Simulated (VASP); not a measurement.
# BeTe (Imm2) in VASP: single point with LDA

Aim: the single point of BeTe with LDA.

Program: VASP 6.6.1. These are calculated values, not measurements. Logs are shortened: lines on timing, memory, paths and dates and some standing lists are left out, and cuts for length are marked.

## (1) The cell of the first run

It takes space group Imm2 (No. 44, orthorhombic). The conventional cell has a = 3.911 Å, b = 3.942 Å, c = 5.574 Å, α = 90.00°, β = 90.00°, γ = 90.00°. Within 3.2 Å of Be (site symmetry mm2) lie 4 Te at 2.40 to 2.41 Å. Te (site symmetry mm2) has 4 Be at 2.40 to 2.41 Å within 3.2 Å.

## (2) Single point, LDA

The input, INCAR:

```
PREC = Accurate
ENCUT = 600
EDIFF = 1E-6
ISMEAR = 0
SIGMA = 0.1
LREAL = F
LASPH = T
NELM = 120
ALGO = Normal
ISIF = 2
LWAVE = F
LCHARG = F
NBANDS = 16
GGA_COMPAT = F
```

The input, KPOINTS:

```
regular mesh
0
Gamma
  6 4 6
```

The input, POSCAR:

```
BeTe
1.0
    3.9416705380      0.0000000000      0.0000000000
    0.0000000000      5.5743639333      0.0000000000
    0.0000000000      0.0000000000      3.9113926383
Be Te
2 2
Direct
    0.0000000000      0.0000000000      0.0000000000
    0.5000000000      0.5000000000      0.5000000000
    0.0000000000      0.2500000000      0.5000000000
    0.5000000000      0.7500000000      0.0000000000
```

Potentials or basis: VASP PAW LDA potentials, release 64 (Be, Te).

Started as:

```console
> cat potpaw_LDA.64/Be/POTCAR potpaw_LDA.64/Te/POTCAR > POTCAR
> mpirun -np 1 vasp_std > vasp.out
```

OUTCAR:

```text
PREC = Accurate
   ENCUT = 600
   EDIFF = 1E-6
   ISMEAR = 0
   LREAL = F
   LASPH = T
   NELM = 120
   ISIF = 2

 ion  position               nearest neighbor table
   1  0.000  0.000  0.000-   3 2.40   3 2.40   4 2.41   4 2.41
   2  0.500  0.500  0.500-   4 2.40   4 2.40   3 2.41   3 2.41
   3  0.000  0.250  0.500-   1 2.40   1 2.40   2 2.41   2 2.41
   4  0.500  0.750  0.000-   2 2.40   2 2.40   1 2.41   1 2.41

  LATTYP: Found a simple orthorhombic cell.
 ALAT       =     3.9113926383
 B/A-ratio  =     1.0077409512
 C/A-ratio  =     1.4251609206

  Lattice vectors:

 A1 = (   0.0000000000,   0.0000000000,   3.9113926383)
 A2 = (   3.9416705380,   0.0000000000,   0.0000000000)
 A3 = (   0.0000000000,   5.5743639333,   0.0000000000)

Analysis of symmetry for initial positions (statically):
=====================================================================
 Subroutine PRICEL returns following result:

  LATTYP: Found a body centered orthorhombic cell.
 ALAT       =     3.9113926383
 B/A-ratio  =     1.0077409512
 C/A-ratio  =     1.4251609206

  Lattice vectors:

 A1 = (  -1.9708352690,  -2.7871819667,  -1.9556963192)
 A2 = (   1.9708352690,  -2.7871819667,   1.9556963192)
 A3 = (  -1.9708352690,   2.7871819667,   1.9556963191)

   2 primitive cells build up your supercell.

 Routine SETGRP: Setting up the symmetry group for a
 simple orthorhombic supercell.

 Subroutine GETGRP returns: Found  4 space group operations
 (whereof  4 operations were pure point group operations)
 out of a pool of  8 trial point group operations.

The static configuration has the point symmetry C_2v.

Analysis of symmetry for dynamics (positions and initial velocities):
=====================================================================
 Subroutine PRICEL returns following result:

  LATTYP: Found a body centered orthorhombic cell.
 ALAT       =     3.9113926383
 B/A-ratio  =     1.0077409512
 C/A-ratio  =     1.4251609206

  Lattice vectors:

 A1 = (  -1.9708352690,  -2.7871819667,  -1.9556963192)
 A2 = (   1.9708352690,  -2.7871819667,   1.9556963192)
 A3 = (  -1.9708352690,   2.7871819667,   1.9556963191)

   2 primitive cells build up your supercell.

 Routine SETGRP: Setting up the symmetry group for a
 simple orthorhombic supercell.

 Subroutine GETGRP returns: Found  4 space group operations
 (whereof  4 operations were pure point group operations)
 out of a pool of  8 trial point group operations.

The dynamic configuration has the point symmetry C_2v.

 Subroutine INISYM returns: Found  4 space group operations
 (whereof  4 operations are pure point group operations),
 and found     2 'primitive' translations

----------------------------------------------------------------------------------------

                                     Primitive cell

  volume of cell :      42.9712

  direct lattice vectors                    reciprocal lattice vectors
    -1.970835269 -2.787181967 -1.955696319    -0.253699539 -0.179392665  0.000000000
     1.970835269 -2.787181967  1.955696319    -0.000000000 -0.179392665  0.255663415
    -1.970835269  2.787181967  1.955696319    -0.253699539  0.000000000  0.255663415

  length of vectors
     3.934122909  3.934122909  3.934122909     0.310717210  0.312322766  0.360176676

  position of ions in fractional coordinates (direct lattice)
     0.000000000  0.000000000  0.000000000
     0.750000000  0.250000000  0.500000000

  ion indices of the primitive-cell ions
   primitive index   ion index
                 1           1
                 2           3

----------------------------------------------------------------------------------------

 KPOINTS: regular mesh

Automatic generation of k-mesh.
 Grid dimensions read from file:
 generate k-points for:    6    4    6

 Generating k-lattice:

  Cartesian coordinates                     Fractional coordinates (reciprocal lattice)
     0.042283257  0.000000000  0.000000000     0.166666667  0.000000000  0.000000000
     0.000000000  0.044848166  0.000000000     0.000000000  0.250000000  0.000000000
     0.000000000  0.000000000  0.042610569     0.000000000  0.000000000  0.166666667

  Length of vectors
     0.042283257  0.044848166  0.042610569

  Shift w.r.t. Gamma in fractional coordinates (k-lattice)
     0.000000000  0.000000000  0.000000000

 Subroutine IBZKPT returns following result:
 ===========================================

 Found     48 irreducible k-points:

 Following reciprocal coordinates:
            Coordinates               Weight
  0.000000  0.000000  0.000000      1.000000
  0.166667  0.000000  0.000000      2.000000
  0.333333  0.000000  0.000000      2.000000
  0.500000  0.000000  0.000000      1.000000
  0.000000  0.250000  0.000000      2.000000
  0.166667  0.250000  0.000000      4.000000
[... 16 lines left out ...]
  0.333333  0.500000  0.166667      4.000000
  0.500000  0.500000  0.166667      2.000000
 [... further k-points ...]
   k-points           NKPTS =     48   k-points in BZ     NKDIM =     48   number of bands    NBANDS=     16
   number of dos      NEDOS =    301   number of ions     NIONS =      4
   total plane-waves  NPLWV =  49152
   dimension x,y,z NGX =    32 NGY =   48 NGZ =   32
   dimension x,y,z NGXF=    64 NGYF=   96 NGZF=   64
   ions per type =               2   2
   NGX,Y,Z   is equivalent  to a cutoff of  13.50, 14.32, 13.60 a.u.
   NGXF,Y,Z  is equivalent  to a cutoff of  26.99, 28.63, 27.20 a.u.
 SYSTEM =  unknown system
   PREC   = accura    normal or accurate (medium, high low for compatibility)
   ISTART =      0    job   : 0-new  1-cont  2-samecut
   ICHARG =      2    charge: 1-file 2-atom 10-const
   ISPIN  =      1    spin polarized calculation?
   LNONCOLLINEAR =      F non collinear calculations
   LSORBIT =      F    spin-orbit coupling
   LASPH  =      T    aspherical Exc in radial PAW
   ENCUT  =  600.0 eV  44.10 Ry    6.64 a.u.   7.87 11.13  7.81*2*pi/ulx,y,z
   NELM   =    120;   NELMIN=  2; NELMDL= -5     # of ELM steps
   EDIFF  = 0.1E-05   stopping-criterion for ELM
   LREAL  =      F    real-space projection
   EDIFFG = 0.1E-04   stopping-criterion for IOM
   NSW    =      0    number of steps for IOM
   IBRION =     -1    ionic relax: 0-MD 1-quasi-New 2-CG
   NFREE  =      0    steps in history (QN), initial steepest desc. (CG)
   ISIF   =      2    stress and relaxation
   ISYM   =      2    0-nonsym 1-usesym 2-fastsym
   POTIM  = 0.5000    time-step for ionic-motion
   TEBEG  =    0.0;   TEEND  =   0.0 temperature during run
   PSTRESS=    0.0 pullay stress
   NELECT =      16.0000    total number of electrons
   NUPDOWN=      -1.0000    fix difference up-down
   EMIN   =  10.00;   EMAX   =-10.00  energy-range for DOS
   EFERMI =   0.00;   METHOD = LEGACY
   ISMEAR =     0;   SIGMA  =   0.10  broadening in eV -4-tet -1-fermi 0-gaus
   EFERMI_NEDOS =   21; number of points for ismear=-14 and -15
   IALGO  =     38    algorithm
   IMIX   =      4    mixing-type and parameters
     AMIX     =   0.40;   BMIX     =  1.00
     AMIX_MAG =   1.60;   BMIX_MAG =  1.00
  volume/ion in A,a.u.               =      21.49       144.99
  Fermi-wavevector in a.u.,A,eV,Ry     =   0.934787  1.766491 11.889124  0.873826
  Thomas-Fermi vector in A             =   2.061627
   LORBIT       =      0    0 simple, 1 ext, 2 COOP (PROOUT), +10 PAW based schemes
   GGA     = CA    functional components
   LHFCALC =     F    Hartree Fock is set to
   AEXX    =    0.0000 exact exchange contribution
   IVDW    =     0    specifies the selected vdW correction
   LEPSILON=     F    determine dielectric tensor
   LRPA    =     F    only Hartree local field effects (RPA)
 non-spin polarized calculation
 Gauss-broadening in eV      SIGMA  =   0.10
  energy-cutoff  :      600.00
  volume of cell :       85.94
 maximum number of plane-waves:      2896
 NGX is ok and might be reduce to    32
   NGX = 15   NGY = 23   NGZ = 15

 number of electron      15.9999998 magnetization

 Free energy of the ion-electron system (eV)
  ---------------------------------------------------
  ext. energy  EPLUGINS =         0.00000000
  ---------------------------------------------------
  free energy    TOTEN  =       -17.44854296 eV

  energy without entropy =      -17.44854296  energy(sigma->0) =      -17.44854296

 E-fermi :   5.8295     XC(G=0):  -9.4194

 val. band max:        5.4074846985   @ k =   0.0000   0.0000   0.0000
 cond. band min:       7.1523511252   @ k =   0.5000   0.0000   0.5000
 fundamental gap:      1.7448664267
 Fermi energy:         5.8294632188

 k-point     1 :       0.0000    0.0000    0.0000
  band No.  band energies     occupation
      1      -7.1926      2.00000
      2      -5.2524      2.00000
      3       0.0817      2.00000
      4       2.5716      2.00000
      5       2.6505      2.00000
      6       5.3694      2.00000
[... 8 lines left out ...]
     15      13.6220      0.00000
     16      15.2306      0.00000

 k-point     2 :       0.1667    0.0000    0.0000
  band No.  band energies     occupation
      1      -7.0108      2.00000
      2      -5.2474      2.00000
      3       0.2712      2.00000
      4       1.7569      2.00000
      5       2.8444      2.00000
      6       3.9976      2.00000
[... 8 lines left out ...]
     15      14.0392      0.00000
     16      14.2051      0.00000

 k-point     3 :       0.3333    0.0000    0.0000
  band No.  band energies     occupation
      1      -6.5098      2.00000
      2      -5.3792      2.00000
      3       0.5715      2.00000
      4       1.1673      2.00000
      5       2.1127      2.00000
      6       3.3099      2.00000
[... 8 lines left out ...]
     15      12.4846      0.00000
     16      13.0480      0.00000
[... 362 lines left out ...]
 k-point    23 :       0.3333    0.5000    0.1667
  band No.  band energies     occupation
      1      -5.8325      2.00000
      2      -5.8325      2.00000
      3       0.3622      2.00000
      4       0.3622      2.00000
      5       2.7460      2.00000
      6       2.7460      2.00000
[... 8 lines left out ...]
     15      13.0493      0.00000
     16      13.0493      0.00000

 k-point    24 :       0.5000    0.5000    0.1667
  band No.  band energies     occupation
      1      -5.6511      2.00000
      2      -5.6511      2.00000
      3      -0.1902      2.00000
      4      -0.1902      2.00000
      5       3.1441      2.00000
      6       3.1441      2.00000
[... 8 lines left out ...]
     15      13.4771      0.00000
     16      13.4771      0.00000

 [... further k-points ...]

------------------------ aborting loop because EDIFF is reached ----------------------------------------

  FORCE on cell =-STRESS in cart. coord.  units (eV):
  Direction    XX          YY          ZZ          XY          YZ          ZX
  --------------------------------------------------------------------------------------
  -------------------------------------------------------------------------------------
  Total       -0.1653851     -0.0665800      0.3966235      0.0000000      0.0000000      0.0000000
  in kB       -3.0831879     -1.2412160      7.3940432      0.0000000      0.0000000      0.0000000
  external PRESSURE =       1.0232131 kB  Pullay stress =       0.0000000 kB

 VOLUME and BASIS-vectors are now :
 -----------------------------------------------------------------------------
  energy-cutoff  :      600.00
  volume of cell :       85.94
      direct lattice vectors                 reciprocal lattice vectors
     3.941670538  0.000000000  0.000000000     0.253699539  0.000000000  0.000000000
     0.000000000  5.574363933  0.000000000     0.000000000  0.179392665  0.000000000
     0.000000000  0.000000000  3.911392638     0.000000000  0.000000000  0.255663415

 POSITION                                       TOTAL-FORCE (eV/Angst)
 -----------------------------------------------------------------------------------
      0.00000      0.00000      0.00000         0.000000     -0.040248     -0.000000
      1.97084      2.78718      1.95570         0.000000     -0.040248     -0.000000
      0.00000      1.39359      1.95570         0.000000      0.040248     -0.000000
      1.97084      4.18077      0.00000         0.000000      0.040248      0.000000
 -----------------------------------------------------------------------------------
    total drift:                                0.000000     -0.000012     -0.000000

  FREE ENERGIE OF THE ION-ELECTRON SYSTEM (eV)
  ---------------------------------------------------
  free  energy   TOTEN  =       -17.4485429644 eV

  energy  without entropy=      -17.4485429644  energy(sigma->0) =      -17.44854296
```

It took 52 s on 1 thread of Intel Xeon Platinum 8375C at 2.90GHz (Ice Lake), shared host; peak memory 0.22 GiB.

Results:

| Item | Value |
| --- | --- |
| Free energy | -17.4485 eV |
| Pressure | 0.1 GPa |
| Largest force | 0.040 eV/Å |
| Band gap on the k mesh | 1.74 eV |

Forces in eV/Å, atoms in the order of the input:
```
Be   0.000 -0.040  0.000
Be   0.000 -0.040  0.000
Te   0.000  0.040  0.000
Te   0.000  0.040  0.000
```

Stress tensor (GPa, compression positive):
```
-0.31  0.00  0.00
 0.00 -0.12  0.00
 0.00  0.00  0.74
```

Caveat: spin-orbit coupling is left out, which moves the levels of the heavy elements. A k mesh can miss the band edges.
